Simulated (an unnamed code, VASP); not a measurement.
**One calculation of Hf, two programs**

Contents of POSCAR:

```
Hf
1.0
    3.2346036481      0.0000000000      0.0000000000
   -1.6173018240      2.8012489304      0.0000000000
    0.0000000000      0.0000000000     10.3411642330
Hf
4
Direct
    0.0000000000      1.0000000000      0.0000000000
    0.0000000000      1.0000000000      0.5000000000
    0.3333333333      0.6666666667      0.2500000000
    0.6666666667      0.3333333333      0.7500000000
```

The input INCAR.step1:

```
SYSTEM = Hf
PREC = Accurate ; ENCUT = 520
ISMEAR = -1 ; SIGMA = 0.1
LREAL = .FALSE. ; LASPH = .TRUE.
NELM = 60 ; NBANDS = 28
GGA = PE ; ALGO = Normal
EDIFF = 1E-4 ; LWAVE = .TRUE.
LCHARG = .FALSE.
```

INCAR.step2

```
SYSTEM = Hf
PREC = Accurate ; ENCUT = 520
EDIFF = 1E-6 ; ISMEAR = -1
SIGMA = 0.1 ; LREAL = .FALSE.
LASPH = .TRUE. ; NELM = 60
ALGO = Normal ; ISIF = 2
LWAVE = .FALSE. ; LCHARG = .TRUE.
METAGGA = R2SCAN ; LMIXTAU = .TRUE.
LELF = .TRUE. ; LVHAR = .TRUE.
NBANDS = 28 ; ISTART = 1
```

KPOINTS

```
Automatic mesh
0
G
  13 13 4
  0 0 0
```

Input for the unnamed code:

```yaml
crystal:
  lattice:
    - [3.2346036481, 0.0, 0.0]
    - [-1.617301824, 2.8012489304, 0.0]
    - [0.0, 0.0, 10.341164233]
  atoms:
    - { symbol: Hf, position: [0.0, 1.0, 0.0] }
    - { symbol: Hf, position: [0.0, 1.0, 0.5] }
    - { symbol: Hf, position: [0.3333333333, 0.6666666667, 0.25] }
    - { symbol: Hf, position: [0.6666666667, 0.3333333333, 0.75] }
hamiltonian:
  xc: r2scan
  pseudopotentials:
    kind: paw
    paw:
      Hf: "pseudopotentials/Hf.paw"
basis:
  ecutwfc: 500
  fft_grid_basis: typed
kpoints:
  mp_grid: { grid: [13, 13, 4], shift: [0, 0, 0] }
magnetization:
  spin_polarized: false
scf:
  occupations: { method: fermi_dirac, width: 0.1 }
  lower_state_search: "off"
output:
  stress: true
```

Alike in both runs: task single point; functional r2SCAN; k mesh 13 × 13 × 4; occupations fermi-dirac, width 0.1 eV; no spin polarisation.

|  | VASP | unnamed code |
| --- | --- | --- |
| version | VASP 6.6.1 | unnamed code |
| potentials or method | VASP PAW PBE potentials, release 64 (Hf_pv) | plane waves (500 eV) with PAW, scalar-relativistic |
| plane-wave cutoff (eV) | 520 | 500 |
| valence electrons in the cell | 40 | 104 |

The unnamed code gave:

* pressure (GPa): -4.1
* traceless stress, the component that is largest in VASP (GPa): 0.12

Task: Which values does VASP return?

Result: Pressure (GPa): -4.7; traceless stress, the component that is largest in VASP (GPa): 0.12.

VASP's potentials were made for PBE, not for r2SCAN. VASP's potentials hold 40 valence electrons a cell and the unnamed code's 104, so a difference there can come from the potentials and not from the codes.

Neither program's run includes spin-orbit coupling.

Time and hardware:

- unnamed code: 44 s of wall time on 1 thread of an Intel Xeon Platinum 8259CL (Skylake/Cascade Lake), started by `dft run input.yaml --threads 1 --pin off --max-ram 3584MiB --backend cpu --events-out ev --progress --plain --runs-dir out`.

Each run was timed once on a host shared with other jobs, which can slow it. A time includes anything else that the run computed. The unnamed code was a development build. These times show the scale of the cost.
